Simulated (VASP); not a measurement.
Here is a VASP 6.6.1 calculation.

File INCAR:

```
ALGO = Normal
EDIFF = 1E-6
ENCUT = 520
GGA = PS
ISIF = 2
ISMEAR = -1
ISPIN = 2
ISYM = 0
LASPH = True
LCHARG = False
LMAXMIX = 4
LORBIT = 11
LREAL = Auto
LWAVE = False
MAGMOM = 0 0 0 0 0 0 0.2 0.2 0.2 0.2 0.2 0 0 0 0 0 0 0 0 0 0 0 0 0 0 0 0 0 0.2 0 0.2 0 0 0 0.2 0 0 0 0.2 0 0.2
NBANDS = 195
NELM = 150
PREC = Accurate
SIGMA = 0.05
```

File KPOINTS:

```
Automatic mesh
0
Gamma
  1 1 1
  0.25 0.25 0.25
```

POSCAR

```
Sr9Ti8O24
1.0
    7.7828210000      0.0000000000      0.0000000000
    0.0000000000      7.7828210000      0.0000000000
    0.0000000000      0.0000000000      7.7828210000
Sr Ti O
9 8 24
Direct
    0.0345470000      0.9848640000      0.0254790000
    0.0626160000      0.9799350000      0.5541620000
    0.0436820000      0.5026990000      0.0239280000
    0.0622690000      0.5278790000      0.5552200000
    0.5454020000      0.9778050000      0.9969840000
    0.5446300000      0.9972300000      0.5259530000
    0.5307560000      0.5922360000      0.9832100000
    0.5334190000      0.5294150000      0.5145570000
    0.8594440000      0.2416170000      0.3639840000
    0.2958720000      0.2546980000      0.2892490000
    0.2881200000      0.2591970000      0.7934050000
    0.2878290000      0.7771040000      0.2698320000
    0.2931270000      0.7646570000      0.7673510000
    0.6224150000      0.3196280000      0.1222370000
    0.7943050000      0.2605620000      0.7855460000
    0.7993760000      0.7468460000      0.2731230000
    0.7996280000      0.7548420000      0.7658660000
    0.2316050000      0.2308920000      0.0180160000
    0.2922900000      0.7761920000      0.0211490000
    0.2867760000      0.7432420000      0.5148380000
    0.5390060000      0.2786120000      0.8963940000
    0.6815510000      0.2758250000      0.5860230000
    0.7902800000      0.7739430000      0.0214940000
    0.8036960000      0.7075300000      0.5214330000
    0.8304210000      0.2242200000      0.0395760000
    0.0333000000      0.2544170000      0.7228930000
    0.0541700000      0.7053230000      0.2622650000
    0.0457680000      0.7638490000      0.7768120000
    0.5489970000      0.1531290000      0.2549600000
    0.3299380000      0.2623980000      0.5257560000
    0.5407630000      0.7802190000      0.2742630000
    0.5471520000      0.7634090000      0.7455560000
    0.2391550000      0.0065990000      0.2886990000
    0.3104750000      0.0114940000      0.7588450000
    0.1004240000      0.3673590000      0.2989980000
    0.2921930000      0.5089600000      0.7811730000
    0.8519560000      0.9661400000      0.3104510000
    0.7907900000      0.0048430000      0.7564950000
    0.7486570000      0.4930710000      0.2309630000
    0.8020530000      0.5066920000      0.8104400000
    0.4148410000      0.4519260000      0.2219740000
```

Potentials or basis: VASP PAW PBE potentials, release 64 (Sr_sv, Ti_sv, O).

The run is started by

```bash
$ cat potpaw_PBE.64/Sr_sv/POTCAR potpaw_PBE.64/Ti_sv/POTCAR potpaw_PBE.64/O/POTCAR > POTCAR
$ mpirun -np 1 vasp_std > vasp.out
```

Task: What does it give for the pressure?

Result: 14.3 GPa.

Task: What does it give for the net moment?

Result: 1.85 μB per cell.

Task: What does it give for the largest force?

Result: 0.148 eV/Å.

Forces on the atoms (eV/Å):
```
Sr   0.004 -0.020  0.003
Sr  -0.035  0.036 -0.011
Sr  -0.006  0.024 -0.028
Sr  -0.021 -0.036 -0.035
Sr  -0.016  0.029  0.028
Sr  -0.003 -0.027  0.002
Sr   0.092 -0.049 -0.007
Sr  -0.046  0.026 -0.012
Sr  -0.054  0.015 -0.011
Ti   0.052 -0.086 -0.057
Ti   0.050 -0.006 -0.129
Ti   0.042 -0.093 -0.064
Ti  -0.029 -0.070  0.005
Ti  -0.032  0.024  0.084
Ti  -0.004 -0.032  0.063
Ti  -0.046 -0.136 -0.037
Ti   0.013  0.036 -0.043
O    0.023  0.019  0.103
O   -0.027  0.022 -0.042
O    0.024  0.045  0.054
O   -0.059  0.012 -0.093
O   -0.060 -0.026  0.013
O    0.012 -0.010 -0.016
O    0.009  0.018  0.047
O    0.047 -0.071 -0.036
O    0.055  0.019  0.003
O    0.006  0.015  0.014
O    0.034  0.003  0.031
O   -0.011 -0.080  0.069
O    0.014  0.007  0.099
O   -0.005  0.010 -0.009
O   -0.048  0.064 -0.055
O   -0.005  0.045  0.027
O    0.000  0.020  0.011
O    0.061  0.088 -0.041
O   -0.003  0.023  0.048
O   -0.005 -0.005 -0.015
O   -0.034 -0.004  0.019
O    0.028  0.136  0.039
O    0.010 -0.013 -0.018
O   -0.029  0.030 -0.006
```

Caveat: a moment this small can come from the mesh or the smearing; the PAW data sets were made with another functional, which shifts forces and pressure a little.

Cost: the PBEsol single point behind this (41 atoms in its input) took 66 min (wall time) on one MPI rank of Intel Xeon Platinum 8259CL (Skylake/Cascade Lake). The host was shared with other jobs, which can slow a run.
